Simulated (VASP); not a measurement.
Runs of VASP 6.6.1 on YbH3. The structure is that of space group Fm-3m (No. 225), or close to it. The cells are those of the table. 

| task | level | cell | cutoff (eV) | gap on the mesh (eV) | pressure (GPa) | relaxed volume (Å³/atom) |
| --- | --- | --- | --- | --- | --- | --- |
| relaxation of cell and atoms | r2SCAN+rVV10 | relaxed from a = 3.684 Å, angles 60.0°, 4 atoms | 800 | none | 0.0 | 7.98 |
| single point | revPBE+D3(BJ) | a = 3.509 Å, angles 60.0°, 4 atoms | 600 | none | (a) | - |
| relaxation of cell and atoms | PBEsol | relaxed from a = 3.684 Å, angles 60.0°, 4 atoms | 600 | none | -0.4 | 7.85 |
| relaxation of cell and atoms | revPBE+D3(BJ) | relaxed from a = 3.684 Å, angles 60.0°, 4 atoms | 600 | none | 0.2 | (b) |
| single point | r2SCAN+rVV10 | a = 3.553 Å, angles 60.0°, 4 atoms | 800 | none | 0.5 | - |
| single point | PBEsol | a = 3.522 Å, angles 60.0°, 4 atoms | 600 | none | 1.3 | - |

Alike in all rows: potentials or basis VASP PAW PBE potentials, release 64 (Yb, H); no spin polarisation; k mesh 8 × 8 × 8; smearing methfessel-paxton 0.15 eV.

Task: Fill in the values left out.

Result: (a) 1.0; (b) 7.73.

Caveats: the PAW data sets were made with another functional, which shifts forces and pressure a little; spin-orbit coupling is left out, which moves the levels of the heavy elements; an odd number of electrons without spin polarisation forces a metal; a magnetic or distorted state may lie lower.

A k mesh can miss the band edges, and the runs leave out spin-orbit coupling on Yb.

A gap of «none» marks levels without a gap at the run's occupations.

Time and hardware: 6 timed runs behind this (inputs of 4 atoms) took 32 s to 24 min of wall time each (median 1.8 min), on one MPI rank of AMD EPYC 9R45 (Zen 5). For example: PBEsol single point, 32 s; revPBE+D3(BJ) single point, 37 s; PBEsol cell relaxation, 1.7 min; revPBE+D3(BJ) cell relaxation, 1.8 min. Launch command: `mpirun -np 1 vasp_std > vasp.out`. Each time covers all that its run computed. The hosts were shared with other jobs.
